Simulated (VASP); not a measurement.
# ZrS2 in VASP: single point with PBE+D4

Aim: the single point of ZrS2 with PBE+D4.

All numbers are computed with VASP 6.6.1; they aren't measurements. Logs are shortened: lines on timing, memory, paths and dates and some standing lists are left out, and cuts for length are marked.

## 1. The cell of the first run

The cell holds a slab with vacuum, 3 atoms: a = 3.641 Å, b = 3.641 Å, c = 23.980 Å, α = 90.00°, β = 90.00°, γ = 120.00°.

## 2. Single point, PBE+D4

Contents of INCAR:

```
SYSTEM = ZrS2
  PREC = Accurate
  ENCUT = 400
  EDIFF = 1E-6
  ISMEAR = 0
  SIGMA = 0.04
  LREAL = .FALSE.
  LASPH = .TRUE.
  NELM = 120
  ALGO = Normal
  ISIF = 2
  LWAVE = .FALSE.
  LCHARG = .FALSE.
  LDIPOL = .TRUE.
  IDIPOL = 3
  DIPOL = 0.5 0.5 0.633
  GGA = PE
  IVDW = 13
  NBANDS = 19
  GGA_COMPAT = .FALSE.
  NELMDL = -8
```

Contents of KPOINTS:

```
Automatic mesh
0
G
  12 12 1
  0 0 0
```

Contents of POSCAR:

```
ZrS2
1.0
    3.6412541697      0.0000000000      0.0000000000
   -1.8206270848      3.1534186126      0.0000000000
    0.0000000000      0.0000000000     23.9800000000
S Zr
2 1
Direct
    0.6666666667      0.3333333333      0.5720551550
    0.3333333333      0.6666666667      0.6937958514
    0.0000000000      0.0000000000      0.6328804325
```

Potentials or basis: VASP PAW PBE potentials, release 64 (S, Zr_sv).

On the command line:

```console
$ cat potpaw_PBE.64/S/POTCAR potpaw_PBE.64/Zr_sv/POTCAR > POTCAR
$ mpirun -np 1 vasp_std > vasp.out
```

OUTCAR:

```text
SYSTEM = ZrS2
   PREC = Accurate
   ENCUT = 400
   EDIFF = 1E-6
   ISMEAR = 0
   LREAL = .FALSE.
   LASPH = .TRUE.
   NELM = 120
   ISIF = 2
   GGA = PE
   IVDW = 13
   NELMDL = -8

 ion  position               nearest neighbor table
   1  0.667  0.333  0.572-   3 2.56   3 2.56   3 2.56
   2  0.333  0.667  0.694-   3 2.56   3 2.56   3 2.56
   3  0.000  0.000  0.633-   1 2.56   1 2.56   1 2.56   2 2.56   2 2.56   2 2.56

  LATTYP: Found a hexagonal cell.
 ALAT       =     3.6412541697
 C/A-ratio  =     6.5856429907

  Lattice vectors:

 A1 = (   3.6412541697,   0.0000000000,   0.0000000000)
 A2 = (  -1.8206270848,   3.1534186126,   0.0000000000)
 A3 = (   0.0000000000,   0.0000000000,  23.9800000000)

Analysis of symmetry for initial positions (statically):
=====================================================================
 Subroutine PRICEL returns:
 Original cell was already a primitive cell.

 Routine SETGRP: Setting up the symmetry group for a
 hexagonal supercell.

 Subroutine GETGRP returns: Found  6 space group operations
 (whereof  6 operations were pure point group operations)
 out of a pool of 24 trial point group operations.

The static configuration has the point symmetry C_3v.

Analysis of symmetry for dynamics (positions and initial velocities):
=====================================================================
 Subroutine PRICEL returns:
 Original cell was already a primitive cell.

 Routine SETGRP: Setting up the symmetry group for a
 hexagonal supercell.

 Subroutine GETGRP returns: Found  6 space group operations
 (whereof  6 operations were pure point group operations)
 out of a pool of 24 trial point group operations.

The dynamic configuration has the point symmetry C_3v.

 Subroutine INISYM returns: Found  6 space group operations
 (whereof  6 operations are pure point group operations),
 and found     1 'primitive' translations

----------------------------------------------------------------------------------------

                                     Primitive cell

  volume of cell :     275.3479

  direct lattice vectors                    reciprocal lattice vectors
     3.641254170  0.000000000  0.000000000     0.274630650  0.158558080  0.000000000
    -1.820627085  3.153418613  0.000000000     0.000000000  0.317116160  0.000000000
[... 86 lines left out ...]
   NFREE  =      0    steps in history (QN), initial steepest desc. (CG)
   ISIF   =      2    stress and relaxation
   ISYM   =      2    0-nonsym 1-usesym 2-fastsym
   POTIM  = 0.5000    time-step for ionic-motion
   TEBEG  =    0.0;   TEEND  =   0.0 temperature during run
   PSTRESS=    0.0 pullay stress
   NELECT =      24.0000    total number of electrons
   NUPDOWN=      -1.0000    fix difference up-down
   EMIN   =  10.00;   EMAX   =-10.00  energy-range for DOS
   EFERMI =   0.00;   METHOD = LEGACY
   ISMEAR =     0;   SIGMA  =   0.04  broadening in eV -4-tet -1-fermi 0-gaus
   EFERMI_NEDOS =   21; number of points for ismear=-14 and -15
   IALGO  =     38    algorithm
   IMIX   =      4    mixing-type and parameters
     AMIX     =   0.40;   BMIX     =  1.00
     AMIX_MAG =   1.60;   BMIX_MAG =  1.00
  volume/ion in A,a.u.               =      91.78       619.38
  Fermi-wavevector in a.u.,A,eV,Ry     =   0.725857  1.371672  7.168488  0.526869
  Thomas-Fermi vector in A             =   1.816685
   LORBIT       =      0    0 simple, 1 ext, 2 COOP (PROOUT), +10 PAW based schemes
   GGA     = PE    functional components
   LHFCALC =     F    Hartree Fock is set to
   AEXX    =    0.0000 exact exchange contribution
   IVDW    =    13    specifies the selected vdW correction
   LEPSILON=     F    determine dielectric tensor
   LRPA    =     F    only Hartree local field effects (RPA)
 non-spin polarized calculation
 Gauss-broadening in eV      SIGMA  =   0.04
  energy-cutoff  :      400.00
  volume of cell :      275.35
 maximum number of plane-waves:      5052
 NGX is ok and might be reduce to    24
   NGX = 11   NGY = 11   NGZ = 79

 dipolmoment           0.000000      0.000000     -0.000001 electrons x Angstroem

 number of electron      24.0000010 magnetization

 dipolmoment           0.000000      0.000000      0.000438 electrons x Angstroem

 Free energy of the ion-electron system (eV)
  ---------------------------------------------------
  ext. energy  EPLUGINS =         0.00000000
  ---------------------------------------------------
  free energy    TOTEN  =       -21.42303732 eV

  energy without entropy =      -21.42303732  energy(sigma->0) =      -21.42303732

 E-fermi :  -3.3472     XC(G=0):  -2.7712

 val. band max:       -3.6829851445   @ k =   0.0000   0.0000   0.0000
 cond. band min:      -2.5977693866   @ k =   0.5000   0.0000   0.0000
 fundamental gap:      1.0852157579
 Fermi energy:        -3.3471789086

 k-point     1 :       0.0000    0.0000    0.0000
  band No.  band energies     occupation
      1     -52.5308      2.00000
      2     -30.6017      2.00000
      3     -30.4394      2.00000
      4     -30.4394      2.00000
      5     -16.1421      2.00000
      6     -14.9890      2.00000
[... 395 lines left out ...]
      6     -14.9505      2.00000
[... 11 lines left out ...]
     18       4.9289      0.00000
     19       5.4147      0.00000

------------------------ aborting loop because EDIFF is reached ----------------------------------------

 vacuum level on the upper side and lower side of the slab       (xc-potential included)        -0.069        -0.074

  DFT-D4 for vdW energy calculation

  Edisp (eV):   -0.60569

  FORCE on cell =-STRESS in cart. coord.  units (eV):
  Direction    XX          YY          ZZ          XY          YZ          ZX
  --------------------------------------------------------------------------------------
  -------------------------------------------------------------------------------------
  Total       0.27006     0.27006     0.00561     0.00000     0.00000    -0.00000
  in kB       1.57138     1.57138     0.03261     0.00000     0.00000    -0.00000
  external pressure =        1.06 kB  Pullay stress =        0.00 kB

 VOLUME and BASIS-vectors are now :
 -----------------------------------------------------------------------------
  energy-cutoff  :      400.00
  volume of cell :      275.35
      direct lattice vectors                 reciprocal lattice vectors
     3.641254170  0.000000000  0.000000000     0.274630650  0.158558080  0.000000000
    -1.820627085  3.153418613  0.000000000     0.000000000  0.317116160  0.000000000
     0.000000000  0.000000000 23.980000000     0.000000000  0.000000000  0.041701418

 POSITION                                       TOTAL-FORCE (eV/Angst)
 -----------------------------------------------------------------------------------
      1.82063      1.05114     13.71788         0.000000      0.000000     -0.023086
     -0.00000      2.10228     16.63722         0.000000     -0.000000      0.005397
      0.00000      0.00000     15.17647        -0.000000      0.000000      0.017689
 -----------------------------------------------------------------------------------
    total drift:                               -0.000000      0.000000     -0.000186

  FREE ENERGIE OF THE ION-ELECTRON SYSTEM (eV)
  ---------------------------------------------------
  free  energy   TOTEN  =       -22.0287266083 eV

  energy  without entropy=      -22.0287266083  energy(sigma->0) =      -22.02872661

 vacuum level on the upper side and lower side of the slab         2.610         2.603
```

It took 5 min on 1 thread of Intel Xeon 8259CL, shared host; peak memory 0.31 GiB.

Results:

```
Free energy                : -22.0287 eV
Largest force              : 0.023 eV/Å
Band gap on the k mesh     : 1.09 eV (least direct gap 1.69 eV)
Dispersion energy per atom : -0.202 eV
```

Forces on the atoms (eV/Å):
```
S    0.000  0.000 -0.023
S    0.000  0.000  0.005
Zr   0.000  0.000  0.018
```
